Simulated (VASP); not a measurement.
The system is Ca2Al2O3.

```
CELL_PARAMETERS angstrom
2.67532 1.56146 4.12181
-2.79238 1.55344 4.20040
-0.06548 -3.15214 4.17499
ATOMIC_POSITIONS crystal
Ca 0.98388 0.00869 0.95208
Ca 0.48713 0.52209 0.51633
Al 0.75160 0.77421 0.79908
Al 0.28446 0.19050 0.28258
O 0.48048 0.01573 0.01835
O 0.99702 0.01669 0.46680
O 0.01542 0.47210 0.96478
```

- Program: VASP 6.6.1
- Task: relaxation of cell and atoms
- Functional: PBE
- Potentials or basis: VASP PAW PBE potentials, release 64 (Ca_sv, Al, O)
- Cutoff: 600 eV
- k mesh: 6 × 6 × 6
- Occupations: gaussian, width 0.2 eV
- Spin: no spin polarisation

At the start: pressure 4.3 GPa; volume 15.32 Å³/atom.

Task: How do energy, volume and symmetry change on relaxing?

Result: Over 33 steps the energy falls by 281.7 meV/atom and the volume is 15.06 Å³/atom (-1.7 %); space group P1 (No. 1, to 0.1 Å) before, R32 (No. 155, to 0.1 Å).

The path:
| step | energy change (eV) | largest force (eV/Å) | pressure (GPa) | volume (Å³) |
| --- | --- | --- | --- | --- |
| 1 | 0.0000 | 4.1846 | 4.30 | 107.25 |
| 2 | -1.0985 | 3.0695 | -6.15 | 113.73 |
| 3 | -1.1564 | 2.7645 | -4.85 | 112.35 |
| 4 | -1.7667 | 1.4580 | -1.50 | 106.71 |
| 5 | -1.8288 | 1.0271 | 0.76 | 104.24 |
| 6 | -1.8298 | 1.0059 | 0.49 | 104.54 |
| 7 | -1.8878 | 0.5334 | 0.57 | 104.90 |
| 8 | -1.8889 | 0.4318 | 0.52 | 104.86 |
| 9 | -1.9171 | 0.2757 | -0.01 | 105.72 |
| 10 | -1.9187 | 0.3377 | -0.15 | 105.97 |
| 11 | -1.9326 | 0.1532 | -0.28 | 106.12 |
| 12 | -1.9342 | 0.1848 | -0.33 | 106.18 |
| 13 | -1.9395 | 0.1245 | 0.02 | 105.69 |
| 14 | -1.9398 | 0.1769 | 0.14 | 105.54 |
| 15 | -1.9436 | 0.0821 | 0.04 | 105.45 |
| 16 | -1.9440 | 0.1028 | 0.00 | 105.42 |
| 17 | -1.9455 | 0.1229 | 0.06 | 105.37 |
| 18 | -1.9455 | 0.1260 | 0.06 | 105.37 |
| 19 | -1.9472 | 0.0902 | 0.03 | 105.43 |
| 20 | -1.9485 | 0.1202 | 0.01 | 105.54 |
| 21 | -1.9496 | 0.1100 | -0.04 | 105.58 |
| 22 | -1.9525 | 0.1108 | -0.14 | 105.68 |
| 23 | -1.9556 | 0.1472 | -0.34 | 105.89 |
| 24 | -1.9596 | 0.1382 | -0.08 | 105.59 |
| 25 | -1.9624 | 0.1881 | 0.37 | 105.11 |
| 26 | -1.9657 | 0.1398 | 0.31 | 105.12 |
| 27 | -1.9687 | 0.0999 | 0.20 | 105.12 |
| 28 | -1.9688 | 0.1026 | 0.21 | 105.12 |
| 29 | -1.9700 | 0.0883 | 0.04 | 105.32 |
| 30 | -1.9704 | 0.0729 | -0.15 | 105.54 |
| 31 | -1.9711 | 0.0534 | -0.05 | 105.48 |
| 32 | -1.9714 | 0.0698 | 0.06 | 105.40 |
| 33 | -1.9717 | 0.0196 | -0.02 | 105.44 |

Final structure:
```yaml
crystal:
  lattice:
    - [2.69709, 1.55313, 4.19403]
    - [-2.68678, 1.55262, 4.18950]
    - [0.00446, -3.11749, 4.19599]
  atoms:
    - { symbol: Ca, position: [0.99832, 0.00082, 0.00075] }
    - { symbol: Ca, position: [0.49835, 0.50166, 0.50001] }
    - { symbol: Al, position: [0.75667, 0.75796, 0.75852] }
    - { symbol: Al, position: [0.24113, 0.24384, 0.24206] }
    - { symbol: O, position: [0.50503, 0.95564, 0.04679] }
    - { symbol: O, position: [0.95540, 0.04384, 0.49858] }
    - { symbol: O, position: [0.04510, 0.49623, 0.95330] }
```

Timing: the PBE cell relaxation behind this (7 atoms in its input) needed 26 min on 4 MPI ranks of Intel Xeon Platinum 8559C (Emerald Rapids). Command: `mpirun -np 4 vasp_std > vasp.out`. The host was shared, so the time is rough.
